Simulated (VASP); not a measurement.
# PbO2 (Fm-3m) in VASP: single point with HSE06

Aim: the single point of PbO2 with HSE06.

Everything below comes from runs of VASP 6.6.1. Logs are shortened: lines on timing, memory, paths and dates and some standing lists are left out, and cuts for length are marked.

## (1) The cell of the first run

The structure is cubic, space group Fm-3m (No. 225). The conventional cell has a = 5.316 Å, b = 5.316 Å, c = 5.316 Å, α = 90.00°, β = 90.00°, γ = 90.00°. Pb (site symmetry m-3m) has 8 O at 2.30 Å within 3.0 Å. O (site symmetry -43m) has 4 Pb at 2.30 Å and 6 O at 2.66 Å within 3.0 Å.

## (2) Single point, HSE06

Contents of POSCAR:

```
PbO2
1.0
    0.0000000000      2.6581699560      2.6581699560
    2.6581699560      0.0000000000      2.6581699560
    2.6581699560      2.6581699560      0.0000000000
Pb O
1 2
Direct
    0.0000000000      0.0000000000      0.0000000000
    0.2500000000      0.2500000000      0.2500000000
    0.7500000000      0.7500000000      0.7500000000
```

Contents of INCAR.step1:

```
PREC = Accurate
ENCUT = 520
EDIFF = 1E-5
ISMEAR = -1
SIGMA = 0.02
LREAL = F
LASPH = T
NELM = 60
ALGO = Normal
ISIF = 2
LWAVE = T
LCHARG = F
NBANDS = 20
GGA = PE
KPAR = 2
```

Contents of INCAR.step2:

```
PREC = Accurate
ENCUT = 520
EDIFF = 1E-6
ISMEAR = -1
SIGMA = 0.02
LREAL = F
LASPH = T
NELM = 60
ALGO = Normal
ISIF = 2
LWAVE = F
LCHARG = F
GGA = PE
LHFCALC = T
HFSCREEN = 0.2079
PRECFOCK = Normal
NBANDS = 20
ISTART = 1
KPAR = 2
```

Contents of KPOINTS:

```
regular mesh
0
Gamma
  6 6 6
```

Potentials or basis: VASP PAW PBE potentials, release 64 (Pb_d, O).

Run with:

```bash
$ cat potpaw_PBE.64/Pb_d/POTCAR potpaw_PBE.64/O/POTCAR > POTCAR
$ cp INCAR.step1 INCAR
$ mpirun -np 2 vasp_std > vasp.out
$ cp INCAR.step2 INCAR
$ mpirun -np 2 vasp_std > vasp.out
```

OUTCAR:

```text
PREC = Accurate
   ENCUT = 520
   EDIFF = 1E-6
   ISMEAR = -1
   LREAL = F
   LASPH = T
   NELM = 60
   ISIF = 2
   GGA = PE
   LHFCALC = T
   HFSCREEN = 0.2079
   PRECFOCK = Normal
   ISTART = 1

 ion  position               nearest neighbor table
   1  0.000  0.000  0.000-   3 2.30   3 2.30   3 2.30   2 2.30   3 2.30   2 2.30   2 2.30   2 2.30

   2  0.250  0.250  0.250-   1 2.30   1 2.30   1 2.30   1 2.30
   3  0.750  0.750  0.750-   1 2.30   1 2.30   1 2.30   1 2.30

  LATTYP: Found a face centered cubic cell.
 ALAT       =     5.3163399120

  Lattice vectors:

 A1 = (   0.0000000000,   2.6581699560,   2.6581699560)
 A2 = (   2.6581699560,   0.0000000000,   2.6581699560)
 A3 = (   2.6581699560,   2.6581699560,   0.0000000000)

Analysis of symmetry for initial positions (statically):
=====================================================================
 Subroutine PRICEL returns:
 Original cell was already a primitive cell.

 Routine SETGRP: Setting up the symmetry group for a
 face centered cubic supercell.

 Subroutine GETGRP returns: Found 48 space group operations
 (whereof 48 operations were pure point group operations)
 out of a pool of 48 trial point group operations.

The static configuration has the point symmetry O_h .

Analysis of symmetry for dynamics (positions and initial velocities):
=====================================================================
 Subroutine PRICEL returns:
 Original cell was already a primitive cell.

 Routine SETGRP: Setting up the symmetry group for a
 face centered cubic supercell.

 Subroutine GETGRP returns: Found 48 space group operations
 (whereof 48 operations were pure point group operations)
 out of a pool of 48 trial point group operations.

The dynamic configuration has the point symmetry O_h .

 Subroutine INISYM returns: Found 48 space group operations
 (whereof 48 operations are pure point group operations),
 and found     1 'primitive' translations

----------------------------------------------------------------------------------------

                                     Primitive cell

  volume of cell :      37.5646

  direct lattice vectors                    reciprocal lattice vectors
     0.000000000  2.658169956  2.658169956    -0.188099335  0.188099335  0.188099335
     2.658169956  0.000000000  2.658169956     0.188099335 -0.188099335  0.188099335
     2.658169956  2.658169956  0.000000000     0.188099335  0.188099335 -0.188099335

  length of vectors
     3.759220003  3.759220003  3.759220003     0.325797604  0.325797604  0.325797604

  position of ions in fractional coordinates (direct lattice)
     0.000000000  0.000000000  0.000000000
     0.250000000  0.250000000  0.250000000
     0.750000000  0.750000000  0.750000000

  ion indices of the primitive-cell ions
   primitive index   ion index
                 1           1
                 2           2
                 3           3

----------------------------------------------------------------------------------------

 KPOINTS: regular mesh

Automatic generation of k-mesh.
 Grid dimensions read from file:
 generate k-points for:    6    6    6

 Generating k-lattice:

  Cartesian coordinates                     Fractional coordinates (reciprocal lattice)
    -0.031349889  0.031349889  0.031349889     0.166666667  0.000000000  0.000000000
     0.031349889 -0.031349889  0.031349889     0.000000000  0.166666667  0.000000000
     0.031349889  0.031349889 -0.031349889     0.000000000  0.000000000  0.166666667

  Length of vectors
     0.054299601  0.054299601  0.054299601

  Shift w.r.t. Gamma in fractional coordinates (k-lattice)
     0.000000000  0.000000000  0.000000000

 Subroutine IBZKPT returns following result:
 ===========================================

 Found     16 irreducible k-points:

 Following reciprocal coordinates:
            Coordinates               Weight
  0.000000  0.000000  0.000000      1.000000
  0.166667  0.000000  0.000000      8.000000
  0.333333  0.000000  0.000000      8.000000
  0.500000  0.000000  0.000000      4.000000
  0.166667  0.166667  0.000000      6.000000
  0.333333  0.166667  0.000000     24.000000
[... 8 lines left out ...]
 -0.333333  0.333333  0.166667     24.000000
 -0.333333  0.500000  0.166667     12.000000
   k-points           NKPTS =     16   k-points in BZ     NKDIM =    216   number of bands    NBANDS=     20
   number of dos      NEDOS =    301   number of ions     NIONS =      3
   total plane-waves  NPLWV =  21952
   dimension x,y,z NGX =    28 NGY =   28 NGZ =   28
   dimension x,y,z NGXF=    56 NGYF=   56 NGZF=   56
   ions per type =               1   2
   NGX,Y,Z   is equivalent  to a cutoff of  12.38, 12.38, 12.38 a.u.
   NGXF,Y,Z  is equivalent  to a cutoff of  24.77, 24.77, 24.77 a.u.
 SYSTEM =  unknown system
   PREC   = accura    normal or accurate (medium, high low for compatibility)
   ISTART =      1    job   : 0-new  1-cont  2-samecut
   ICHARG =      0    charge: 1-file 2-atom 10-const
   ISPIN  =      1    spin polarized calculation?
   LNONCOLLINEAR =      F non collinear calculations
   LSORBIT =      F    spin-orbit coupling
   LASPH  =      T    aspherical Exc in radial PAW
   ENCUT  =  520.0 eV  38.22 Ry    6.18 a.u.   6.99  6.99  6.99*2*pi/ulx,y,z
   NELM   =     60;   NELMIN=  2; NELMDL=  0     # of ELM steps
   EDIFF  = 0.1E-05   stopping-criterion for ELM
   LREAL  =      F    real-space projection
   EDIFFG = 0.1E-04   stopping-criterion for IOM
   NSW    =      0    number of steps for IOM
   IBRION =     -1    ionic relax: 0-MD 1-quasi-New 2-CG
   NFREE  =      0    steps in history (QN), initial steepest desc. (CG)
   ISIF   =      2    stress and relaxation
   ISYM   =      3    0-nonsym 1-usesym 2-fastsym
   POTIM  = 0.5000    time-step for ionic-motion
   TEBEG  =    0.0;   TEEND  =   0.0 temperature during run
   PSTRESS=    0.0 pullay stress
   NELECT =      26.0000    total number of electrons
   NUPDOWN=      -1.0000    fix difference up-down
   EMIN   =  10.00;   EMAX   =-10.00  energy-range for DOS
   EFERMI =   0.00;   METHOD = LEGACY
   ISMEAR =    -1;   SIGMA  =   0.02  broadening in eV -4-tet -1-fermi 0-gaus
   EFERMI_NEDOS =   21; number of points for ismear=-14 and -15
   IALGO  =     38    algorithm
   IMIX   =      1    mixing-type and parameters
     AMIX     =   0.40;   BMIX     =  1.00
     AMIX_MAG =   1.60;   BMIX_MAG =  1.00
  volume/ion in A,a.u.               =      12.52        84.50
  Fermi-wavevector in a.u.,A,eV,Ry     =   1.448127  2.736563 28.532379  2.097071
  Thomas-Fermi vector in A             =   2.566003
   LORBIT       =      0    0 simple, 1 ext, 2 COOP (PROOUT), +10 PAW based schemes
   GGA     = PE    functional components
   LHFCALC =     T    Hartree Fock is set to
   PRECFOCK=normal    Normal, Fast or Accurate (Low or Medium for compatibility)
   ENCUT4O =  -1.0   cutoff for four orbital integrals eV
   NKREDX  =     1    reduce k-point grid by
   NKREDY  =     1    reduce k-point grid by
   NKREDZ  =     1    reduce k-point grid by
   AEXX    =    0.2500 exact exchange contribution
   HFSCREEN=    0.2079 screening length (either q_TF or 0.3 A-1)
   HFSCREENC=   0.2079 screening length for correlation (either q_TF or 0.3 A-1)
   ENCUTFOCK=  -1.0 apply spherical cutoff to Coloumb kernel
   IVDW    =     0    specifies the selected vdW correction
   LEPSILON=     F    determine dielectric tensor
   LRPA    =     F    only Hartree local field effects (RPA)
 non-spin polarized calculation
  energy-cutoff  :      520.00
  volume of cell :       37.56
 maximum number of plane-waves:      1020
  NGX = 24; NGY = 24; NGZ = 24

 number of electron      26.0000018 magnetization

 Free energy of the ion-electron system (eV)
  ---------------------------------------------------
  ext. energy  EPLUGINS =         0.00000000
  ---------------------------------------------------
  free energy    TOTEN  =       -19.92918863 eV

  energy without entropy =      -19.92855063  energy(sigma->0) =      -19.92886963

 E-fermi :   5.3170     XC(G=0):  -9.3597

 val. band max:        5.2690386728   @ k =  -0.3333   0.5000   0.1667
 cond. band min:       6.6745958385   @ k =   0.1667   0.1667   0.0000
 fundamental gap:      1.4055571657
 Fermi energy:         5.3170049444

 k-point     1 :       0.0000    0.0000    0.0000
  band No.  band energies     occupation
      1     -15.3685      2.00000
      2     -12.1415      2.00000
      3     -11.8012      2.00000
      4     -11.8012      2.00000
      5     -11.8012      2.00000
      6     -11.4497      2.00000
[... 12 lines left out ...]
     19      22.7637      0.00000
     20      22.7637      0.00000

 k-point     2 :       0.1667    0.0000    0.0000
  band No.  band energies     occupation
      1     -15.1274      2.00000
      2     -13.0003      2.00000
      3     -11.7631      2.00000
      4     -11.7631      2.00000
      5     -11.4516      2.00000
      6     -11.4516      2.00000
[... 12 lines left out ...]
     19      22.6380      0.00000
     20      22.6381      0.00000

 k-point     3 :       0.3333    0.0000    0.0000
  band No.  band energies     occupation
      1     -14.6797      2.00000
      2     -13.5227      2.00000
      3     -11.7095      2.00000
      4     -11.7095      2.00000
      5     -11.4300      2.00000
      6     -11.4300      2.00000
[... 12 lines left out ...]
     19      22.4876      0.00000
     20      22.4876      0.00000

 k-point     4 :       0.5000    0.0000    0.0000
  band No.  band energies     occupation
      1     -14.5833      2.00000
      2     -13.4686      2.00000
      3     -11.6972      2.00000
      4     -11.6972      2.00000
      5     -11.4030      2.00000
      6     -11.4030      2.00000
[... 245 lines left out ...]
 k-point    15 :      -0.3333    0.3333    0.1667
  band No.  band energies     occupation
      1     -14.2472      2.00000
      2     -13.9971      2.00000
      3     -11.5467      2.00000
      4     -11.5341      2.00000
      5     -11.4279      2.00000
      6     -10.7680      2.00000
[... 12 lines left out ...]
     19      23.0664      0.00000
     20      25.1095      0.00000

 k-point    16 :      -0.3333    0.5000    0.1667
  band No.  band energies     occupation
      1     -14.2444      2.00000
      2     -13.9759      2.00000
      3     -11.5650      2.00000
      4     -11.4840      2.00000
      5     -11.4130      2.00000
      6     -10.9998      2.00000
[... 12 lines left out ...]
     19      23.9379      0.00000
     20      24.1501      0.00000

------------------------ aborting loop because EDIFF is reached ----------------------------------------

  FORCE on cell =-STRESS in cart. coord.  units (eV):
  Direction    XX          YY          ZZ          XY          YZ          ZX
  --------------------------------------------------------------------------------------
  -------------------------------------------------------------------------------------
  Total       -0.9367114     -0.9367114     -0.9367114      0.0000000      0.0000000      0.0000000
  in kB      -39.9519658    -39.9519658    -39.9519658      0.0000000      0.0000000      0.0000000
  external PRESSURE =     -39.9519658 kB  Pullay stress =       0.0000000 kB

 VOLUME and BASIS-vectors are now :
 -----------------------------------------------------------------------------
  energy-cutoff  :      520.00
  volume of cell :       37.56
      direct lattice vectors                 reciprocal lattice vectors
     0.000000000  2.658169956  2.658169956    -0.188099335  0.188099335  0.188099335
     2.658169956  0.000000000  2.658169956     0.188099335 -0.188099335  0.188099335
     2.658169956  2.658169956  0.000000000     0.188099335  0.188099335 -0.188099335

 POSITION                                       TOTAL-FORCE (eV/Angst)
 -----------------------------------------------------------------------------------
      0.00000      0.00000      0.00000         0.000000      0.000000      0.000000
      1.32908      1.32908      1.32908        -0.000000     -0.000000     -0.000000
      3.98725      3.98725      3.98725         0.000000      0.000000      0.000000
 -----------------------------------------------------------------------------------
    total drift:                               -0.000002     -0.000006     -0.000004

  FREE ENERGIE OF THE ION-ELECTRON SYSTEM (eV)
  ---------------------------------------------------
  free  energy   TOTEN  =       -19.9291886325 eV

  energy  without entropy=      -19.9285506322  energy(sigma->0) =      -19.92886963
```

Wall time 48 min (2 MPI ranks of AMD EPYC 7R13 (Zen 3), shared host); peak memory 0.26 GiB.

What came out:

```yaml
Free_energy: -19.9292 eV
Pressure: -4.0 GPa
Band_gap_on_the_k_mesh: zero (bands 13 and 14 overlap by 1.35 eV)
```

Levels at points of the mesh, in eV from the Fermi level:
| k point | band 10 | band 11 | band 12 | band 13 | band 14 | band 15 | band 16 | band 17 |
| --- | --- | --- | --- | --- | --- | --- | --- | --- |
| (0.00, 0.00, 0.00) | -2.31 | -1.45 | -1.40 | -1.40 | -1.40 | 8.59 | 8.59 | 8.59 |
| (0.50, 0.00, 0.00) | -3.23 | -3.23 | -1.68 | -1.68 | 4.15 | 8.86 | 11.62 | 11.62 |
| (0.50, 0.50, 0.00) | -5.18 | -0.37 | -0.19 | -0.19 | 3.13 | 7.97 | 11.09 | 13.26 |

Caveat: the cell stands under tension; the structure was generated, so it needn't be the stable form of PbO2; the PAW data sets were made with another functional, which shifts forces and pressure a little; spin-orbit coupling is left out, which moves the levels of the heavy elements.

The gap in the log of VASP goes by the Fermi energy; the results here count the filled bands.